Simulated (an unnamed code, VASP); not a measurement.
HfBF in VASP and in the unnamed code

Contents of INCAR:

```
SYSTEM = HfBF
ALGO = Fast
EDIFF = 1E-6
EDIFFG = -0.01
ENCUT = 600
GGA = PE
IBRION = 2
ISIF = 3
ISMEAR = 0
LASPH = .True.
LCHARG = .False.
LREAL = .False.
LWAVE = .False.
NELM = 100
NSW = 100
PREC = Accurate
SIGMA = 0.1
```

File KPOINTS:

```
k-points
0
Gamma
  8 8 10
  0 0 0
```

The input POSCAR:

```
HfBF
1.0
    4.4470064272      0.0000000000      0.0000000000
    0.0000000000      4.4470064272      0.0000000000
    0.0000000000      0.0000000000      4.2244259657
Hf B F
2 2 2
Direct
    0.5000000000      0.5000000000      0.0000000000
    0.0000000000      0.0000000000      0.0000000000
    0.5000000000      0.0000000000      0.2552868742
    0.0000000000      0.5000000000      0.7447131258
    0.0000000000      0.5000000000      0.3782523770
    0.5000000000      0.0000000000      0.6217476230
```

Input for the unnamed code:

```yaml
crystal:
  lattice:
    - [4.4470064272, 0.0, 0.0]
    - [0.0, 4.4470064272, 0.0]
    - [0.0, 0.0, 4.2244259657]
  atoms:
    - { symbol: Hf, position: [0.5, 0.5, 0.0] }
    - { symbol: Hf, position: [0.0, 0.0, 0.0] }
    - { symbol: B, position: [0.5, 0.0, 0.2552868742] }
    - { symbol: B, position: [0.0, 0.5, 0.7447131258] }
    - { symbol: F, position: [0.0, 0.5, 0.378252377] }
    - { symbol: F, position: [0.5, 0.0, 0.621747623] }
basis:
  ecutwfc: 420
kpoints:
  mp_grid: { grid: [8, 8, 10] }
hamiltonian:
  xc: pbe
scf:
  occupations: { method: gaussian, width: 0.1 }
output:
  forces: true
  stress: true
  eigenvalues: true
  write_density: true
  write_potential: true
  elf: true
  volumetric_format: npy
relax:
  adjacent_minimum: "off"
  f_tol: 0.01
  max_steps: 80
  cell: { stress_tol: 0.05 }
```

Change from the starting cell: species swapped into the TmTiGe type (P4/nmm, No. 129).

Alike in both runs: task relaxation of cell and atoms; functional PBE; k mesh 8 × 8 × 10; occupations gaussian, width 0.1 eV; no spin polarisation.

```csv
,VASP,unnamed code
version,VASP 6.6.1,unnamed code
potentials or method,"VASP PAW PBE potentials, release 64 (Hf_pv, B, F)","scalar-relativistic, plane waves, PAW"
plane-wave cutoff (eV),600,420
valence electrons in the cell,40,72
```

|  | VASP | unnamed code | unnamed code less VASP |
| --- | --- | --- | --- |
| gap on the k mesh at the Fermi level, each at its own relaxed structure (eV) | none | none | - |
| relaxed volume (Å³/atom) | 13.31 | 13.92 | +0.615 |
| relaxed length of the cell vector where the two differ most in proportion (Å) | 4.048 | 4.228 | +0.1800 |

A gap of «none» marks a metal or a gap that the smearing closes. VASP's potentials hold 40 valence electrons a cell and the unnamed code's 72, so a difference there can come from the potentials and not from the codes.

Spin-orbit coupling is off throughout.

How long it took:

|  | VASP | unnamed code |
| --- | --- | --- |
| wall time | not given | 106 s |
| run on | 1 core | 1 thread |
| processor | virtual AMD Turin | Arm Neoverse V1 |
| launch command | `mpirun -np 1 vasp_std > vasp.out` | `dft run input.yaml --threads 1 --pin off --max-ram 2560MiB --backend cpu --events-out ev --progress --plain --runs-dir out` |

Each time is that of a single run on a host shared with other jobs, which can slow it. The unnamed code's time covers its whole relaxation, of 4 steps. The unnamed code was a development build. These times show the scale of the cost.
